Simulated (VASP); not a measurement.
# Zn7Cd9S16 (P1) in VASP: single point with PBE

Aim: the single point of Zn7Cd9S16 with PBE.

All numbers are computed with VASP 6.6.1; they aren't measurements. Logs are shortened: lines on timing, memory, paths and dates and some standing lists are left out, and cuts for length are marked.

## 1. The cell of the first run

The typed cell holds 64 atoms: a = 11.232 Å, b = 11.232 Å, c = 11.232 Å, α = 90.00°, β = 90.00°, γ = 90.00°.

## 2. Single point, PBE

The input, INCAR:

```
PREC = Accurate ; ENCUT = 550
EDIFF = 1E-6 ; ISMEAR = -1
SIGMA = 0.05 ; LREAL = Auto
LASPH = True ; NELM = 120
ALGO = Normal ; ISIF = 2
LWAVE = False ; LCHARG = False
GGA = PE ; NBANDS = 326
GGA_COMPAT = False
```

The input, KPOINTS:

```
Automatic mesh
0
Gamma
  1 1 1
```

The input, POSCAR:

```
Zn7Cd9S16
1.0
   11.2319450000      0.0000000000      0.0000000000
    0.0000000000     11.2319450000      0.0000000000
    0.0000000000      0.0000000000     11.2319450000
Zn Cd S
14 18 32
Direct
    0.9952860000      0.9991730000      0.0032300000
    0.9954150000      0.9949970000      0.4964990000
    0.2437800000      0.7564450000      0.4990850000
    0.7528890000      0.2472780000      0.0061450000
    0.7525380000      0.2457300000      0.4948820000
    0.7544220000      0.7530380000      0.4959220000
    0.2384230000      0.9946480000      0.7467720000
    0.7545990000      0.0016810000      0.2537660000
    0.7542310000      0.4997400000      0.7456630000
    0.9912830000      0.2405160000      0.2502900000
    0.9960520000      0.7586830000      0.2545090000
    0.9974340000      0.7554540000      0.7438330000
    0.5087580000      0.2462120000      0.2502740000
    0.5029670000      0.7542590000      0.2568720000
    0.9939320000      0.5021290000      0.0014190000
    0.9959500000      0.5034800000      0.4988650000
    0.5023980000      0.0043200000      0.0050300000
    0.5018650000      0.9961050000      0.4970980000
    0.5069960000      0.4971480000      0.0026560000
    0.5056820000      0.5035530000      0.4963950000
    0.2485150000      0.2440870000      0.0040850000
    0.2450320000      0.2441970000      0.4970110000
    0.2425290000      0.7576950000      0.0003330000
    0.7563980000      0.7519480000      0.0032430000
    0.2447230000      0.9978930000      0.2526240000
    0.2506590000      0.5030350000      0.2536440000
    0.2459540000      0.5058870000      0.7465050000
    0.7583080000      0.9997210000      0.7469650000
    0.7515310000      0.4973690000      0.2534170000
    0.9931320000      0.2447190000      0.7487400000
    0.5046220000      0.2495950000      0.7526360000
    0.4994870000      0.7501590000      0.7421180000
    0.1079640000      0.1207010000      0.1265910000
    0.1173440000      0.1079070000      0.6210020000
    0.1123910000      0.6354900000      0.1351510000
    0.1221060000      0.6414670000      0.6220000000
    0.6359780000      0.1295580000      0.1339260000
    0.6343080000      0.1291270000      0.6163480000
    0.6203350000      0.6335930000      0.1359430000
    0.6432460000      0.6273400000      0.6213220000
    0.3839270000      0.3652130000      0.1344960000
    0.3739840000      0.3751980000      0.6220450000
    0.3819210000      0.8690220000      0.1344610000
    0.3579700000      0.8767720000      0.6223340000
    0.8744040000      0.3607120000      0.1272780000
    0.8608060000      0.3721470000      0.6201600000
    0.8815220000      0.8841690000      0.1343720000
    0.8800250000      0.8689980000      0.6143020000
    0.3829910000      0.1297670000      0.3648650000
    0.3644060000      0.1126420000      0.8643650000
    0.3740040000      0.6436460000      0.3793980000
    0.3749920000      0.6260260000      0.8783990000
    0.8751280000      0.1209550000      0.3779910000
    0.8727880000      0.1227060000      0.8922490000
    0.8740780000      0.6402560000      0.3717830000
    0.8757980000      0.6274040000      0.8572580000
    0.1112930000      0.3654490000      0.3651200000
    0.1228900000      0.3738860000      0.8741990000
    0.1154980000      0.8704340000      0.3815750000
    0.1090660000      0.8828370000      0.8688510000
    0.6268420000      0.3593560000      0.3755220000
    0.6456210000      0.3742620000      0.8766370000
    0.6358260000      0.8699430000      0.3687610000
    0.6258880000      0.8758730000      0.8732630000
```

Potentials or basis: VASP PAW PBE potentials, release 64 (Zn, Cd, S).

Started as:

```sh
$ cat potpaw_PBE.64/Zn/POTCAR potpaw_PBE.64/Cd/POTCAR potpaw_PBE.64/S/POTCAR > POTCAR
$ mpirun -np 8 vasp_gam > vasp.out
```

OUTCAR:

```text
PREC = Accurate
   ENCUT = 550
   EDIFF = 1E-6
   ISMEAR = -1
   LREAL = Auto
   LASPH = True
   NELM = 120
   ISIF = 2
   GGA = PE

 ion  position               nearest neighbor table
   1  0.995  0.999  0.003-  54 2.32  33 2.32  47 2.34  60 2.37
   2  0.995  0.995  0.496-  48 2.33  34 2.33  59 2.33  53 2.37
   3  0.244  0.756  0.499-  44 2.32  36 2.33  59 2.34  51 2.36
   4  0.753  0.247  0.006-  45 2.31  54 2.33  37 2.35  62 2.37
   5  0.753  0.246  0.495-  38 2.31  61 2.33  46 2.34  53 2.36
   6  0.754  0.753  0.496-  55 2.31  48 2.34  40 2.35  63 2.35
[... 56 lines left out ...]
  63  0.636  0.870  0.369-  14 2.34   6 2.35   8 2.37  18 2.52
  64  0.626  0.876  0.873-  28 2.48  32 2.49  17 2.49  24 2.49

  LATTYP: Found a simple cubic cell.
 ALAT       =    11.2319450000

  Lattice vectors:

 A1 = (  11.2319450000,   0.0000000000,   0.0000000000)
 A2 = (   0.0000000000,  11.2319450000,   0.0000000000)
 A3 = (   0.0000000000,   0.0000000000,  11.2319450000)

Analysis of symmetry for initial positions (statically):
=====================================================================
 Subroutine PRICEL returns:
 Original cell was already a primitive cell.

 Routine SETGRP: Setting up the symmetry group for a
 simple cubic supercell.

 Subroutine GETGRP returns: Found  1 space group operations
 (whereof  1 operations were pure point group operations)
 out of a pool of 48 trial point group operations.

The static configuration has the point symmetry C_1 .

Analysis of symmetry for dynamics (positions and initial velocities):
=====================================================================
 Subroutine PRICEL returns:
 Original cell was already a primitive cell.

 Routine SETGRP: Setting up the symmetry group for a
 simple cubic supercell.

 Subroutine GETGRP returns: Found  1 space group operations
 (whereof  1 operations were pure point group operations)
 out of a pool of 48 trial point group operations.

The dynamic configuration has the point symmetry C_1 .

 Subroutine INISYM returns: Found  1 space group operations
 (whereof  1 operations are pure point group operations),
 and found     1 'primitive' translations

----------------------------------------------------------------------------------------

                                     Primitive cell

  volume of cell :    1416.9839

  direct lattice vectors                    reciprocal lattice vectors
    11.231945000  0.000000000  0.000000000     0.089031775  0.000000000  0.000000000
     0.000000000 11.231945000  0.000000000     0.000000000  0.089031775  0.000000000
     0.000000000  0.000000000 11.231945000     0.000000000  0.000000000  0.089031775

  length of vectors
    11.231945000 11.231945000 11.231945000     0.089031775  0.089031775  0.089031775

  position of ions in fractional coordinates (direct lattice)
     0.995286000  0.999173000  0.003230000
     0.995415000  0.994997000  0.496499000
     0.243780000  0.756445000  0.499085000
     0.752889000  0.247278000  0.006145000
     0.752538000  0.245730000  0.494882000
     0.754422000  0.753038000  0.495922000
[... 56 lines left out ...]
     0.635826000  0.869943000  0.368761000
     0.625888000  0.875873000  0.873263000

  ion indices of the primitive-cell ions
   primitive index   ion index
                 1           1
                 2           2
                 3           3
                 4           4
                 5           5
                 6           6
[... 56 lines left out ...]
                63          63
                64          64

----------------------------------------------------------------------------------------

 KPOINTS: Automatic mesh

Automatic generation of k-mesh.
 Grid dimensions read from file:
 generate k-points for:    1    1    1

 Generating k-lattice:

  Cartesian coordinates                     Fractional coordinates (reciprocal lattice)
     0.089031775  0.000000000  0.000000000     1.000000000  0.000000000  0.000000000
     0.000000000  0.089031775  0.000000000     0.000000000  1.000000000  0.000000000
     0.000000000  0.000000000  0.089031775     0.000000000  0.000000000  1.000000000

  Length of vectors
     0.089031775  0.089031775  0.089031775

  Shift w.r.t. Gamma in fractional coordinates (k-lattice)
     0.000000000  0.000000000  0.000000000

 Subroutine IBZKPT returns following result:
 ===========================================

 Found      1 irreducible k-points:

 Following reciprocal coordinates:
            Coordinates               Weight
  0.000000  0.000000  0.000000      1.000000
   k-points           NKPTS =      1   k-points in BZ     NKDIM =      1   number of bands    NBANDS=    328
   number of dos      NEDOS =    301   number of ions     NIONS =     64
   total plane-waves  NPLWV = 729000
   dimension x,y,z NGX =    90 NGY =   90 NGZ =   90
   dimension x,y,z NGXF=   180 NGYF=  180 NGZF=  180
   ions per type =              14  18  32
   NGX,Y,Z   is equivalent  to a cutoff of  13.32, 13.32, 13.32 a.u.
   NGXF,Y,Z  is equivalent  to a cutoff of  26.64, 26.64, 26.64 a.u.
 SYSTEM =  unknown system
   PREC   = accura    normal or accurate (medium, high low for compatibility)
   ISTART =      0    job   : 0-new  1-cont  2-samecut
   ICHARG =      2    charge: 1-file 2-atom 10-const
   ISPIN  =      1    spin polarized calculation?
   LNONCOLLINEAR =      F non collinear calculations
   LSORBIT =      F    spin-orbit coupling
   LASPH  =      T    aspherical Exc in radial PAW
   ENCUT  =  550.0 eV  40.42 Ry    6.36 a.u.  21.48 21.48 21.48*2*pi/ulx,y,z
   NELM   =    120;   NELMIN=  2; NELMDL= -5     # of ELM steps
   EDIFF  = 0.1E-05   stopping-criterion for ELM
   LREAL  =      T    real-space projection
   EDIFFG = 0.1E-04   stopping-criterion for IOM
   NSW    =      0    number of steps for IOM
   IBRION =     -1    ionic relax: 0-MD 1-quasi-New 2-CG
   NFREE  =      0    steps in history (QN), initial steepest desc. (CG)
   ISIF   =      2    stress and relaxation
   ISYM   =      2    0-nonsym 1-usesym 2-fastsym
   POTIM  = 0.5000    time-step for ionic-motion
   TEBEG  =    0.0;   TEEND  =   0.0 temperature during run
   PSTRESS=    0.0 pullay stress
   NELECT =     576.0000    total number of electrons
   NUPDOWN=      -1.0000    fix difference up-down
   EMIN   =  10.00;   EMAX   =-10.00  energy-range for DOS
   EFERMI =   0.00;   METHOD = LEGACY
   ISMEAR =    -1;   SIGMA  =   0.05  broadening in eV -4-tet -1-fermi 0-gaus
   EFERMI_NEDOS =   21; number of points for ismear=-14 and -15
   IALGO  =     38    algorithm
   IMIX   =      4    mixing-type and parameters
     AMIX     =   0.40;   BMIX     =  1.00
     AMIX_MAG =   1.60;   BMIX_MAG =  1.00
  volume/ion in A,a.u.               =      22.14       149.41
  Fermi-wavevector in a.u.,A,eV,Ry     =   1.212720  2.291709 20.009963  1.470691
  Thomas-Fermi vector in A             =   2.348195
   LORBIT       =      0    0 simple, 1 ext, 2 COOP (PROOUT), +10 PAW based schemes
   GGA     = PE    functional components
   LHFCALC =     F    Hartree Fock is set to
   AEXX    =    0.0000 exact exchange contribution
   IVDW    =     0    specifies the selected vdW correction
   LEPSILON=     F    determine dielectric tensor
   LRPA    =     F    only Hartree local field effects (RPA)
 non-spin polarized calculation
  energy-cutoff  :      550.00
  volume of cell :     1416.98
 maximum number of plane-waves:     20878
 NGX is ok and might be reduce to    90

 number of electron     576.0000005 magnetization

 Free energy of the ion-electron system (eV)
  ---------------------------------------------------
  ext. energy  EPLUGINS =         0.00000000
  ---------------------------------------------------
  free energy    TOTEN  =      -203.32065003 eV

  energy without entropy =     -203.32064798  energy(sigma->0) =     -203.32064901

 E-fermi :   2.5859     XC(G=0):  -9.4313

 val. band max:        1.8232097667   @ k =   0.0000   0.0000   0.0000
 cond. band min:       3.2983359039   @ k =   0.0000   0.0000   0.0000
 fundamental gap:      1.4751261372
 Fermi energy:         2.5859347886

 k-point     1 :       0.0000    0.0000    0.0000
  band No.  band energies     occupation
      1     -11.0192      2.00000
      2     -10.6916      2.00000
      3     -10.6081      2.00000
      4     -10.5961      2.00000
      5     -10.5689      2.00000
      6     -10.5445      2.00000
[... 292 lines left out ...]
    299       5.6429      0.00000
    300       5.6705      0.00000
 [bands above 300 left out]

------------------------ aborting loop because EDIFF is reached ----------------------------------------

  FORCE on cell =-STRESS in cart. coord.  units (eV):
  Direction    XX          YY          ZZ          XY          YZ          ZX
  --------------------------------------------------------------------------------------
  -------------------------------------------------------------------------------------
  Total       34.6820958     34.6651893     33.8120681      0.7665159      0.9001043      0.7244763
  in kB       39.2148909     39.1957748     38.2311545      0.8666962      1.0177439      0.8191621
  external PRESSURE =      38.8806068 kB  Pullay stress =       0.0000000 kB

 VOLUME and BASIS-vectors are now :
 -----------------------------------------------------------------------------
  energy-cutoff  :      550.00
  volume of cell :     1416.98
      direct lattice vectors                 reciprocal lattice vectors
    11.231945000  0.000000000  0.000000000     0.089031775  0.000000000  0.000000000
     0.000000000 11.231945000  0.000000000     0.000000000  0.089031775  0.000000000
     0.000000000  0.000000000 11.231945000     0.000000000  0.000000000  0.089031775

 POSITION                                       TOTAL-FORCE (eV/Angst)
 -----------------------------------------------------------------------------------
     11.17900     11.22266      0.03628         0.008394     -0.031135     -0.024554
     11.18045     11.17575      5.57665        -0.013625     -0.005344     -0.028115
      2.73812      8.49635      5.60570        -0.025751     -0.020531     -0.038235
      8.45641      2.77741      0.06902        -0.036827     -0.016985     -0.034215
      8.45247      2.76003      5.55849         0.019177     -0.019197     -0.041969
      8.47363      8.45808      5.57017        -0.015992     -0.001711      0.010104
[... 56 lines left out ...]
      7.14156      9.77115      4.14190         0.058676      0.001863     -0.020458
      7.02994      9.83776      9.80844        -0.006295      0.020851      0.015056
 -----------------------------------------------------------------------------------
    total drift:                               -0.000672     -0.002475     -0.001897

  FREE ENERGIE OF THE ION-ELECTRON SYSTEM (eV)
  ---------------------------------------------------
  free  energy   TOTEN  =      -203.3206500324 eV

  energy  without entropy=     -203.3206479824  energy(sigma->0) =     -203.32064901
```

Wall time 2.6 min (8 MPI ranks of Intel Xeon Platinum 8375C at 2.90GHz (Ice Lake), shared host); peak memory 0.45 GiB.

Results:

| Item | Value |
| --- | --- |
| Free energy | -203.3207 eV |
| Pressure | 3.9 GPa |
| Largest force | 0.094 eV/Å |
| Band gap on the k mesh | 1.48 eV |

Forces on the atoms (eV/Å):
```
Zn   0.008 -0.031 -0.025
Zn  -0.014 -0.005 -0.028
Zn  -0.026 -0.021 -0.038
Zn  -0.037 -0.017 -0.034
Zn   0.019 -0.019 -0.042
Zn  -0.016 -0.002  0.010
Zn  -0.023 -0.022 -0.005
Zn  -0.007 -0.008 -0.009
Zn  -0.022 -0.006 -0.007
Zn  -0.022 -0.030 -0.001
Zn   0.006  0.004 -0.001
Zn  -0.014 -0.008  0.003
Zn  -0.014 -0.019 -0.020
Zn  -0.015 -0.017 -0.007
Cd  -0.032  0.000 -0.006
Cd   0.000 -0.016  0.003
Cd  -0.023  0.014  0.005
Cd  -0.027 -0.042 -0.003
Cd  -0.016 -0.031 -0.028
Cd  -0.018  0.000 -0.031
Cd  -0.012 -0.023  0.005
Cd  -0.038 -0.030 -0.002
Cd  -0.034  0.004 -0.038
Cd   0.023 -0.035  0.005
Cd  -0.044 -0.021 -0.010
Cd  -0.004 -0.006 -0.019
Cd  -0.042 -0.014 -0.039
Cd   0.019 -0.013 -0.027
Cd  -0.003 -0.010 -0.011
Cd  -0.013 -0.034 -0.043
Cd  -0.016 -0.010  0.017
Cd  -0.029 -0.020 -0.059
S   -0.017  0.036  0.013
S    0.032 -0.013  0.030
S   -0.020  0.022  0.045
S    0.013  0.044  0.003
S    0.031  0.016  0.014
S    0.022  0.040 -0.010
S   -0.041  0.053  0.045
S    0.076 -0.003  0.012
S    0.038 -0.020  0.041
S    0.015  0.016  0.017
S    0.062 -0.035  0.032
S   -0.014  0.049  0.045
S    0.043 -0.016  0.028
S   -0.043  0.029  0.020
S    0.004  0.029  0.013
S    0.020 -0.023 -0.016
S    0.065  0.062 -0.026
S    0.003 -0.011 -0.029
S   -0.002  0.059  0.007
S    0.039  0.010  0.053
S   -0.002  0.013  0.023
S   -0.011  0.013  0.085
S    0.004  0.043 -0.008
S    0.027  0.021 -0.046
S    0.000  0.011 -0.014
S    0.034  0.022  0.014
S   -0.007 -0.025  0.044
S   -0.024  0.050  0.007
S    0.009 -0.037  0.046
S    0.076  0.007  0.003
S    0.059  0.002 -0.020
S   -0.006  0.021  0.015
```

Caveat: the k points lie up to 0.56 Å⁻¹ apart.
